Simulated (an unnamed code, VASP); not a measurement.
# Two plane-wave programs on In

```
CELL_PARAMETERS angstrom
-1.85708 1.85708 1.85708
1.85708 -1.85708 1.85708
1.85708 1.85708 -1.85708
ATOMIC_POSITIONS crystal
In 0.00000 0.00000 0.00000
```

Alike in both runs: task single point; functional HSE06; k mesh 6 × 6 × 6; occupations fermi-dirac, width 0.05 eV; no spin polarisation.

|  | VASP | unnamed code |
| --- | --- | --- |
| version | VASP 6.6.1 | unnamed code |
| potentials or method | VASP PAW PBE potentials, release 64 (In_d) | unnamed-code PAW |
| plane-wave cutoff (eV) | 520 | 420 |
| valence electrons in the cell | 13 | 13 |

```csv
,VASP,unnamed code,unnamed code less VASP
gap on the k mesh at the Fermi level (eV),none,none,-
pressure (GPa),1.1,1.5,+0.38
```

A gap of «none» marks a metal or a gap that the smearing closes.

The k mesh is coarse, so the values compare programs but aren't converged.

Run times:

|  | VASP | unnamed code |
| --- | --- | --- |
| wall time | not given | 11 s |
| run on | 1 core | 2 threads |
| processor | Intel Xeon Platinum 8488C (Sapphire Rapids) | AMD EPYC 7R13 (Zen 3) |
| GPUs | none | 1 NVIDIA H100 GPU |
| launch command | `mpirun -np 1 vasp_std > vasp.out` | not recorded |

Each time is that of a single run on a shared host, so it is rough. A run may also have computed things that aren't shown. The unnamed code was a development build.
